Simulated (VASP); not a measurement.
Runs of VASP 6.6.1 on Ba2C. The structure is that of space group Fm-3m (No. 225), or close to it. The cells are those of the table. 

| task | level | potentials or basis | spin | cell | cutoff (eV) | gap on the mesh (eV) | pressure (GPa) | relaxed volume (Å³/atom) |
| --- | --- | --- | --- | --- | --- | --- | --- | --- |
| single point | PBE | VASP PAW PBE potentials, release 64 (C, Ba_sv) | off | a = 4.973 Å, angles 60.0°, 3 atoms | 520 | none | 1.3 | - |
| relaxation of cell and atoms | r2SCAN | VASP PAW PBE potentials, release 64 (C, Ba_sv) | off | relaxed from a = 4.973 Å, angles 60.0°, 3 atoms | 600 | none | 0.0 | (a) |
| single point | LDA | VASP PAW LDA potentials, release 64 (C, Ba_sv) | off | a = 4.803 Å, angles 60.0°, 3 atoms | 520 | none | 2.0 | - |
| single point | PBE | VASP PAW PBE potentials, release 64 (C, Ba_sv) | non-collinear, zero start, SOC | a = 4.959 Å, angles 60.0°, 3 atoms | 520 | - | 1.5 | - |
| single point | PBE | VASP PAW PBE potentials, release 64 (C, Ba_sv) | off | a = 4.959 Å, angles 60.0°, 3 atoms | 520 | none | 1.6 | - |
| single point | PBEsol | VASP PAW PBE potentials, release 64 (C, Ba_sv) | off | a = 4.864 Å, angles 60.0°, 3 atoms | 520 | none | 1.7 | - |
| single point | r2SCAN | VASP PAW PBE potentials, release 64 (C, Ba_sv) | off | a = 4.959 Å, angles 60.0°, 3 atoms | 520 | none | 1.3 | - |
| relaxation of cell and atoms | PBE | VASP PAW PBE potentials, release 64 (C, Ba_sv) | off | relaxed from a = 4.688 Å, angles 60.0°, 3 atoms | 600 | none | 0.0 | (b) |

Alike in all rows: k mesh 6 × 6 × 6; smearing fermi-dirac 0.02 eV.

**Question.** Estimate the missing entries.

**Answer.** (a) 29.73; (b) 30.03.

Caveats: the structure was generated, so it needn't be the stable form of Ba2C; spin-orbit coupling is left out, which moves the levels of the heavy elements (at least some runs); the PAW data sets were made with another functional, which shifts forces and pressure a little (at least some runs); the volume moved by over 15 % at a fixed basis, so the end points are rough (at least some runs).

A k mesh can miss the band edges, and rows without SOC leave out spin-orbit coupling on Ba.

A gap of «none» marks levels without a gap at the run's occupations.

Wall times with 3 atoms in the input: LDA single point, 20 s; PBE single point (2 runs), 20 to 37 s each; PBEsol single point, 29 s; r2SCAN single point, 2.5 min; PBE single point with spin-orbit coupling, 3.2 min; r2SCAN cell relaxation, 4.9 min; PBE cell relaxation, 5.8 min. They ran on one MPI rank of various AMD EPYC and Intel Xeon processors. Launch command of the longest: `mpirun -np 1 vasp_std > vasp.out`. The times give a sense of scale, and aren't a controlled comparison. The hosts were shared with other jobs, which can slow a run.
